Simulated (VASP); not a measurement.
Write the native input for VASP 6.6.1 that does the following.

- Task: single point
- Functional: LDA
- Potentials or basis: VASP PAW LDA potentials, release 64 (C, H)
- Cutoff: 520 eV
- k mesh: 4 × 4 × 1
- Occupations: gaussian, width 0.05 eV
- Spin: no spin polarisation
- Dipole correction: yes
- Further INCAR settings: LREAL = Auto; ALGO = Normal; EDIFF = 1e-06; NBANDS = 108

The structure of HC20 lies in POSCAR:

```
HC20
1.0
    7.2015518731      0.0000000000      0.0000000000
   -3.3194130427      7.7907812636      0.0000000000
    0.0000000000      0.0000000000     22.7916832250
C H
40 2
Direct
    0.2501129010      0.1667043003      0.1755026147
    0.2501129010      0.6667043003      0.1755026147
    0.7501129009      0.1667043003      0.1755026147
    0.7501129009      0.6667043003      0.1755026147
    0.2498870990      0.3332956997      0.1755026147
    0.2498870990      0.8332956997      0.1755026147
    0.7498870990      0.3332956997      0.1755026147
    0.7498870990      0.8332956997      0.1755026147
    0.2501129010      0.4167043003      0.2291325538
    0.2501129010      0.9167043003      0.2291325538
    0.7501129009      0.4167043003      0.2291325538
    0.7501129009      0.9167043003      0.2291325538
    0.2498870990      0.0832956997      0.2291325538
    0.2498870991      0.5832956997      0.2291325538
    0.7498870990      0.0832956997      0.2291325538
    0.7498870990      0.5832956997      0.2291325538
    0.2500458055      0.1676520614      0.2827258575
    0.2500458055      0.6676520614      0.2827258575
    0.7500458055      0.1676520614      0.2827258575
    0.7500458055      0.6676520614      0.2827258575
    0.2499541945      0.3323479386      0.2827258575
    0.2499541945      0.8323479386      0.2827258575
    0.7499541945      0.3323479386      0.2827258575
    0.7499541945      0.8323479386      0.2827258575
    0.2500622594      0.4183368654      0.3365410697
    0.2500622594      0.9183368654      0.3365410697
    0.7500622594      0.4183368654      0.3365410697
    0.7500622594      0.9183368654      0.3365410697
    0.2499377406      0.0816631346      0.3365410697
    0.2499377406      0.5816631346      0.3365410697
    0.7499377406      0.0816631346      0.3365410697
    0.7499377406      0.5816631346      0.3365410697
    0.2501903787      0.1771682769      0.3857408485
    0.2501903787      0.6771682769      0.3857408485
    0.7501903787      0.1771682769      0.3857408485
    0.7501903787      0.6771682769      0.3857408485
    0.2498096213      0.3228317231      0.3857408485
    0.2498096213      0.8228317231      0.3857408485
    0.7498096213      0.3228317231      0.3857408485
    0.7498096213      0.8228317231      0.3857408485
    0.9998096213      0.1908714487      0.4335653110
    0.9998096213      0.4547919974      0.4335653110
```

The input as run:

INCAR

```
SYSTEM = HC20
ALGO = Normal
DIPOL = 0.5 0.5 0.289
EDIFF = 1E-6
ENCUT = 520
IDIPOL = 3
ISIF = 2
ISMEAR = 0
LASPH = .True.
LCHARG = .False.
LDIPOL = .True.
LREAL = Auto
LUSENCCL = .False.
LWAVE = .False.
NBANDS = 108
NELM = 80
PREC = Accurate
SIGMA = 0.05
```

KPOINTS

```
k-points
0
Gamma
  4 4 1
  0 0 0
```

Potentials or basis: VASP PAW LDA potentials, release 64 (C, H).

Command:

```bash
$ cat potpaw_LDA.64/C/POTCAR potpaw_LDA.64/H/POTCAR > POTCAR
$ mpirun -np 1 vasp_std > vasp.out
```

Results of the run:

The largest force is 7.273 eV/Å and the band gap on the k mesh is 0.02 eV (least direct gap 0.05 eV).

Wall time 4.2 min on 1 × NVIDIA H100 80GB with 1 thread of AMD EPYC 7R13 Processor (Zen 3) (shared host), peak memory 2.2 GiB.
